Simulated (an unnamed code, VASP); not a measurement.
# Two plane-wave programs on NaI

```
CELL_PARAMETERS angstrom
4.62221 0.00000 0.00000
0.00000 4.26970 0.00000
0.00000 0.00000 7.79838
ATOMIC_POSITIONS crystal
Na 0.25000 0.50000 0.27503
Na 0.75000 0.50000 0.72497
I 0.25000 0.00000 0.74243
I 0.75000 0.00000 0.25757
```

Alike in both runs: task single point; functional PBE; k mesh 6 × 8 × 4; occupations gaussian, width 0.05 eV; no spin polarisation.

|  | VASP | unnamed code |
| --- | --- | --- |
| version | VASP 6.6.1 | unnamed code |
| potentials or method | VASP PAW PBE potentials, release 64 (Na_pv, I) | scalar-relativistic, plane waves, PAW |
| plane-wave cutoff (eV) | 500 | 420 |
| valence electrons in the cell | 28 | 52 |

|  | VASP | unnamed code | unnamed code less VASP |
| --- | --- | --- | --- |
| gap on the k mesh at the Fermi level (eV) | 2.75 | 2.75 | +0.001 |
| rms of the force components (eV/Å) | 0.012 | 0.012 | -0.0001 |

Atom by atom the forces differ by 0.000 eV/Å (rms over components). The functional is the same, so the differences come from potentials, cutoffs and numerics. VASP's potentials hold 28 valence electrons a cell and the unnamed code's 52, so a difference there can come from the potentials and not from the codes.

Neither program's run includes spin-orbit coupling.

How long it took:

- unnamed code: 17 s of wall time on 1 thread of an Arm Neoverse V1, started by `dft run input.yaml --threads 1 --pin off --max-ram 2560MiB --backend cpu --events-out ev --progress --plain --runs-dir out`.

Each time is that of a single run on a host shared with other jobs, which can slow it. A time includes anything else that the run computed. The unnamed code was a development build.
